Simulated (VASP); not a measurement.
A run of VASP 6.6.1 is set up as follows.

INCAR

```
SYSTEM = Bi2Te2Se
PREC     = Accurate       ! precision mode
ENCUT    = 500            ! plane-wave cutoff, eV
EDIFF    = 1E-6           ! SCF threshold, eV
ISMEAR   = 0              ! smearing method
SIGMA    = 0.01           ! smearing width, eV
LREAL    = .False.        ! projectors in reciprocal space
LASPH    = .True.         ! aspherical terms in the spheres
NELM     = 120            ! most SCF steps
ALGO     = Normal         ! electronic algorithm
ISIF     = 2              ! what is computed and relaxed
LWAVE    = .False.        ! write WAVECAR
LCHARG   = .True.         ! write CHGCAR
GGA      = PS             ! functional
LELF     = .True.         ! ELF
LVHAR    = .True.       
NBANDS   = 32             ! bands
GGA_COMPAT= .False.
```

Contents of KPOINTS:

```
regular mesh
0
Gamma
  6 6 6
  0 0 0
```

Contents of POSCAR:

```
Bi2Te2Se
1.0
    2.1609690000      1.2476360000     10.5855710000
   -2.1609690000      1.2476360000     10.5855710000
    0.0000000000     -2.4952720000     10.5855710000
Bi Te Se
2 2 1
Direct
    0.6082790000      0.6082790000      0.6082790000
    0.3917210000      0.3917210000      0.3917210000
    0.2195950000      0.2195950000      0.2195950000
    0.7804050000      0.7804050000      0.7804050000
    0.0000000000      0.0000000000      0.0000000000
```

Potentials or basis: VASP PAW PBE potentials, release 64 (Bi_d, Te, Se).

Command:

```bash
$ cat potpaw_PBE.64/Bi_d/POTCAR potpaw_PBE.64/Te/POTCAR potpaw_PBE.64/Se/POTCAR > POTCAR
$ mpirun -np 1 vasp_std > vasp.out
```

Task: Estimate the band gap on the k mesh.

Result: 0.40 eV.

Task: What does it give for the largest force?

Result: 0.071 eV/Å.

Task: Estimate the pressure.

Result: -1.5 GPa.

Forces on the atoms (eV/Å):
```
Bi   0.000  0.000  0.071
Bi   0.000  0.000 -0.071
Te   0.000  0.000  0.008
Te   0.000  0.000 -0.008
Se   0.000  0.000  0.000
```

Caveat: the PAW data sets were made with another functional, which shifts forces and pressure a little; spin-orbit coupling is left out, which moves the levels of the heavy elements. A k mesh can miss the band edges.

The PBEsol single point behind this (5 atoms in its input) took 12 min (wall time) on one MPI rank of Intel Xeon 8481C. The host was shared with other jobs, which can slow a run.
